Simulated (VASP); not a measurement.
# HfN (I4/mmm) in VASP: a series of runs, part 2 of 2

VASP 6.6.1. The steps go on from the part before.

### 3 Single point, r2SCAN

POSCAR

```
HfN
1.0
    0.0000000000      2.1883595026      2.4071954529
    2.1883595026      0.0000000000      2.4071954529
    2.1883595026      2.1883595026      0.0000000000
Hf N
1 1
Direct
    0.0000000000      0.0000000000      0.0000000000
    0.5000000000      0.5000000000      0.5000000000
```

INCAR.step1

```
ALGO     = Normal         # electronic algorithm
EDIFF    = 1E-4           # SCF threshold, eV
ENCUT    = 520            # plane-wave cutoff, eV
GGA      = PE             # functional
ISMEAR   = 0              # smearing method
LASPH    = True           # aspherical terms in the spheres
LCHARG   = False          # write CHGCAR
LREAL    = False          # projectors in reciprocal space
LWAVE    = True           # write WAVECAR
NBANDS   = 14             # bands
NELM     = 100            # most SCF steps
PREC     = Accurate       # precision mode
SIGMA    = 0.15           # smearing width, eV
```

INCAR.step2

```
ALGO     = Normal         # electronic algorithm
EDIFF    = 1E-7           # SCF threshold, eV
ENCUT    = 520            # plane-wave cutoff, eV
ISIF     = 2              # what is computed and relaxed
ISMEAR   = 0              # smearing method
ISTART   = 1            
LASPH    = True           # aspherical terms in the spheres
LCHARG   = False          # write CHGCAR
LMIXTAU  = True         
LREAL    = False          # projectors in reciprocal space
LWAVE    = False          # write WAVECAR
METAGGA  = R2SCAN         # meta-GGA
NBANDS   = 14             # bands
NELM     = 100            # most SCF steps
PREC     = Accurate       # precision mode
SIGMA    = 0.15           # smearing width, eV
```

KPOINTS

```
k-points
0
Gamma
  20 20 20
```

Potentials or basis: VASP PAW PBE potentials, release 64 (Hf_pv, N).

Started as:

```console
$ cat potpaw_PBE.64/Hf_pv/POTCAR potpaw_PBE.64/N/POTCAR > POTCAR
$ cp INCAR.step1 INCAR
$ mpirun -np 1 vasp_std > vasp.out
$ cp INCAR.step2 INCAR
$ mpirun -np 1 vasp_std > vasp.out
```

OUTCAR:

```text
EDIFF = 1E-7
   ENCUT = 520
   ISIF = 2
   ISMEAR = 0
   ISTART = 1
   LASPH = True
   LREAL = False
   METAGGA = R2SCAN
   NELM = 100
   PREC = Accurate

 ion  position               nearest neighbor table
   1  0.000  0.000  0.000-   2 2.19   2 2.19   2 2.19   2 2.19   2 2.41   2 2.41
   2  0.500  0.500  0.500-   1 2.19   1 2.19   1 2.19   1 2.19   1 2.41   1 2.41

  LATTYP: Found a body centered tetragonal cell.
 ALAT       =     3.0948076879
 C/A-ratio  =     1.5556349186

  Lattice vectors:

 A1 = (  -2.1883595026,   0.0000000000,   2.4071954529)
 A2 = (   2.1883595026,   0.0000000000,   2.4071954529)
 A3 = (   0.0000000000,   2.1883595026,  -2.4071954529)

Analysis of symmetry for initial positions (statically):
=====================================================================
 Subroutine PRICEL returns:
 Original cell was already a primitive cell.

 Routine SETGRP: Setting up the symmetry group for a
 body centered tetragonal supercell.

 Subroutine GETGRP returns: Found 16 space group operations
 (whereof 16 operations were pure point group operations)
 out of a pool of 16 trial point group operations.

[... 175 lines left out ...]
      5       4.8614      2.00000
      6       5.2454      2.00000
      7       5.2454      2.00000
      8       7.5000      2.00000
      9       8.5415      1.10265
     10       8.6304      0.47842
     11       8.6304      0.47841
     12      11.2486      0.00000
     13      12.0946      0.00000
     14      18.6659      0.00000
[... 377 lines left out ...]
      1     -24.8196      2.00000
      2     -24.1733      2.00000
      3     -23.9203      2.00000
      4      -7.8862      2.00000
      5      -0.0626      2.00000
      6       2.0834      2.00000
      7       2.1388      2.00000
      8      10.2978      0.00000
      9      11.1912      0.00000
     10      12.1223      0.00000
     11      12.9446      0.00000
     12      16.0153      0.00000
     13      17.8597      0.00000
     14      19.5875      0.00000

 [... further k-points ...]

------------------------ aborting loop because EDIFF is reached ----------------------------------------

  FORCE on cell =-STRESS in cart. coord.  units (eV):
  Direction    XX          YY          ZZ          XY          YZ          ZX
  --------------------------------------------------------------------------------------
  -------------------------------------------------------------------------------------
  Total        2.6380900      2.6380900     -3.3613460      0.0000000      0.0000000      0.0000000
  in kB      183.3249182    183.3249182   -233.5850851      0.0000000      0.0000000      0.0000000
  external PRESSURE =      44.3549171 kB  Pullay stress =       0.0000000 kB

 VOLUME and BASIS-vectors are now :
 -----------------------------------------------------------------------------
  energy-cutoff  :      520.00
  volume of cell :       23.06
      direct lattice vectors                 reciprocal lattice vectors
     0.000000000  2.188359503  2.407195453    -0.228481655  0.228481655  0.207710595
     2.188359503  0.000000000  2.407195453     0.228481655 -0.228481655  0.207710595
     2.188359503  2.188359503  0.000000000     0.228481655  0.228481655 -0.207710595

 POSITION                                       TOTAL-FORCE (eV/Angst)
 -----------------------------------------------------------------------------------
      0.00000      0.00000      0.00000        -0.000000      0.000000     -0.000000
      2.18836      2.18836      2.40720         0.000000     -0.000000      0.000000
 -----------------------------------------------------------------------------------
    total drift:                                0.000000     -0.000000     -0.000000

  FREE ENERGIE OF THE ION-ELECTRON SYSTEM (eV)
  ---------------------------------------------------
  free  energy   TOTEN  =       -58.0416044253 eV

  energy  without entropy=      -58.0349373356  energy(sigma->0) =      -58.03827088
```

OUTCAR.step1:

```text
EDIFF = 1E-4
   ENCUT = 520
   GGA = PE
   ISMEAR = 0
   LASPH = True
[... 629 lines left out ...]
 -----------------------------------------------------------------------------------
      0.00000      0.00000      0.00000         0.000000     -0.000000     -0.000000
      2.18836      2.18836      2.40720        -0.000000      0.000000      0.000000
 -----------------------------------------------------------------------------------
    total drift:                                0.000000     -0.000000     -0.000000

  FREE ENERGIE OF THE ION-ELECTRON SYSTEM (eV)
  ---------------------------------------------------
  free  energy   TOTEN  =       -21.5568172795 eV

  energy  without entropy=      -21.5496792783  energy(sigma->0) =      -21.55324828
```

It took 7.5 min on 1 thread of Intel Xeon Platinum 8259CL at 2.50GHz (Skylake/Cascade Lake), shared host; peak memory 0.33 GiB.

What came out:

```
Free energy            : -58.0416 eV
Pressure               : 4.4 GPa
Band gap on the k mesh : zero (an odd number of electrons rules out a gap without spin polarisation)
```

Levels at points of the mesh, in eV from the Fermi level:
| k point | band 5 | band 6 | band 7 | band 8 | band 9 | band 10 | band 11 | band 12 |
| --- | --- | --- | --- | --- | --- | --- | --- | --- |
| (0.00, 0.00, 0.00) | -3.69 | -3.31 | -3.31 | -1.06 | -0.01 | 0.08 | 0.08 | 2.69 |
| (0.50, 0.00, 0.00) | -9.38 | -6.79 | -6.73 | 3.42 | 3.57 | 4.25 | 4.46 | 7.51 |
| (0.50, 0.50, 0.00) | -6.53 | -3.86 | -3.86 | -3.76 | 4.16 | 5.45 | 5.45 | 5.72 |
| (0.50, 0.00, 0.50) | -5.59 | -4.43 | -4.08 | -3.95 | 3.52 | 4.71 | 6.29 | 6.57 |

Caveat: the stress differs along the axes, from -23 to 18 GPa; the PAW data sets were made with another functional, which shifts forces and pressure a little; spin-orbit coupling is left out, which moves the levels of the heavy elements; an odd number of electrons without spin polarisation forces a metal; a magnetic or distorted state may lie lower.

### 4 Single point, r2SCAN

POSCAR

```
HfN
1.0
    0.0000000000      2.6078250059      1.6950862538
    2.6078250059      0.0000000000      1.6950862538
    2.6078250059      2.6078250059      0.0000000000
Hf N
1 1
Direct
    0.0000000000      0.0000000000      0.0000000000
    0.5000000000      0.5000000000      0.5000000000
```

INCAR.step1

```
SYSTEM = HfN
ALGO = Normal
EDIFF = 1E-4
ENCUT = 520
GGA = PE
ISMEAR = 0
LASPH = .True.
LCHARG = .False.
LREAL = .False.
LWAVE = .True.
NBANDS = 14
NELM = 60
PREC = Accurate
SIGMA = 0.15
```

INCAR.step2

```
SYSTEM = HfN
ALGO = Normal
EDIFF = 1E-6
ENCUT = 520
ISIF = 2
ISMEAR = 0
ISTART = 1
LASPH = .True.
LCHARG = .False.
LMIXTAU = .True.
LREAL = .False.
LWAVE = .False.
METAGGA = R2SCAN
NBANDS = 14
NELM = 60
PREC = Accurate
SIGMA = 0.15
```

KPOINTS

```
k-points
0
Gamma
  20 20 20
  0 0 0
```

Started as:

```console
$ cat potpaw_PBE.64/Hf_pv/POTCAR potpaw_PBE.64/N/POTCAR > POTCAR
$ cp INCAR.step1 INCAR
$ mpirun -np 1 vasp_std > vasp.out
$ cp INCAR.step2 INCAR
$ mpirun -np 1 vasp_std > vasp.out
```

It took 8.6 min on 1 thread of Intel Xeon Platinum 8259CL at 2.50GHz (Skylake/Cascade Lake), shared host; peak memory 0.33 GiB.

The run converged. Its results:

* Free energy: -50.7596 eV
* Pressure: 130.7 GPa
* Band gap on the k mesh: zero (an odd number of electrons rules out a gap without spin polarisation)

Stress tensor (GPa, compression positive):
```
 -4.51   0.00   0.00
  0.00  -4.51   0.00
  0.00   0.00 401.15
```

Levels at points of the mesh, in eV from the Fermi level:
```
           k point  band 5  band 6  band 7  band 8  band 9  band 10
(0.00, 0.00, 0.00)   -4.71   -4.71   -4.46   -0.90   -0.44    -0.44
(0.50, 0.00, 0.00)   -9.84   -9.08   -8.52    1.68    3.53     4.66
(0.50, 0.50, 0.00)   -5.61   -5.61   -4.73    0.34    4.36     4.36
(0.50, 0.00, 0.50)   -7.03   -4.89   -2.13   -0.64    0.81     3.22
```

Caveat: the stress differs along the axes, from -5 to 401 GPa; the PAW data sets were made with another functional, which shifts forces and pressure a little; spin-orbit coupling is left out, which moves the levels of the heavy elements; an odd number of electrons without spin polarisation forces a metal; a magnetic or distorted state may lie lower.

### 5 Overview

| cell | gap on the mesh (eV) | pressure (GPa) |
| --- | --- | --- |
| a = 3.156, b = 3.156, c = 3.285 Å, angles 58.6, 58.6, 62.7°, 2 atoms | none | 3.5 |
| a = 3.253, b = 3.253, c = 3.095 Å, angles 61.6, 61.6, 56.8°, 2 atoms | none | 4.4 |
| a = 3.110, b = 3.110, c = 3.688 Å, angles 53.6, 53.6, 72.7°, 2 atoms | none | 130.7 |

Alike in all rows: task single point; level r2SCAN; potentials or basis VASP PAW PBE potentials, release 64 (Hf_pv, N); no spin polarisation; k mesh 20 × 20 × 20; cutoff (eV) 520; smearing gaussian 0.15 eV.

Caveats: the PAW data sets were made with another functional, which shifts forces and pressure a little; spin-orbit coupling is left out, which moves the levels of the heavy elements; an odd number of electrons without spin polarisation forces a metal; a magnetic or distorted state may lie lower; the stress differs along the axes, from -12 to 35 GPa (at least some runs); the stress differs along the axes, from -23 to 18 GPa (at least some runs); the stress differs along the axes, from -5 to 401 GPa (at least some runs).

Absolute energies hang on the potentials; compare differences alone.
